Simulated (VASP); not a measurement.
Input of a VASP 6.6.1 run:

File INCAR:

```
  ALGO = Normal
  EDIFF = 1E-6
  ENCUT = 520
  GGA = PS
  ISIF = 2
  ISMEAR = 0
  LASPH = True
  LCHARG = True
  LELF = True
  LREAL = False
  LVHAR = True
  LWAVE = False
  NBANDS = 50
  NELM = 100
  PREC = Accurate
  SIGMA = 0.1
```

Contents of KPOINTS:

```
k-points
0
Gamma
  12 12 2
```

Contents of POSCAR:

```
GeSb4Te7
1.0
    4.4248261711      0.0000000000      0.0000000000
   -2.2124130855      3.8320118715      0.0000000000
    0.0000000000      0.0000000000     24.3023265933
Ge Sb Te
1 4 7
Direct
    0.0000000000      0.0000000000      0.5000000000
    0.6666666667      0.3333333333      0.9208704819
    0.3333333333      0.6666666667      0.3525307251
    0.3333333333      0.6666666667      0.0791295181
    0.6666666667      0.3333333333      0.6474692749
    0.3333333333      0.6666666667      0.8533812103
    0.6666666667      0.3333333333      0.1466187897
    0.0000000000      0.0000000000      0.7147066587
    0.6666666667      0.3333333333      0.4327357036
    0.3333333333      0.6666666667      0.5672642964
    0.0000000000      0.0000000000      0.0000000000
    0.0000000000      0.0000000000      0.2852933413
```

Potentials or basis: VASP PAW PBE potentials, release 64 (Ge_d, Sb, Te).

The run is started by

```bash
$ cat potpaw_PBE.64/Ge_d/POTCAR potpaw_PBE.64/Sb/POTCAR potpaw_PBE.64/Te/POTCAR > POTCAR
$ mpirun -np 1 vasp_std > vasp.out
```

Problem. What does it give for the band gap on the k mesh?

Solution. 0.27 eV (least direct gap 0.32 eV).

Problem. Estimate the largest force.

Solution. 0.023 eV/Å.

Problem. What does it give for the pressure?

Solution. -2.7 GPa.

Forces on the atoms (eV/Å):
```
Ge   0.000  0.000  0.000
Sb   0.000  0.000  0.023
Sb   0.000  0.000  0.023
Sb   0.000  0.000 -0.023
Sb   0.000  0.000 -0.023
Te   0.000  0.000 -0.023
Te   0.000  0.000  0.023
Te   0.000  0.000  0.021
Te   0.000  0.000 -0.006
Te   0.000  0.000  0.006
Te   0.000  0.000  0.000
Te   0.000  0.000 -0.021
```

Caveat: the cell differs from its parent crystal (equal strain along all axes, cell held: +4.0 %, then relaxed in part); the PAW data sets were made with another functional, which shifts forces and pressure a little; spin-orbit coupling is left out, which moves the levels of the heavy elements; this functional lacks dispersion, which binds layers or chains, so the pressure and a relaxed spacing across them are unreliable. A k mesh can miss the band edges.

The PBEsol single point behind this (12 atoms in its input) took 18 min (wall time) on one MPI rank of virtual AMD Turin. The host was shared with other jobs.
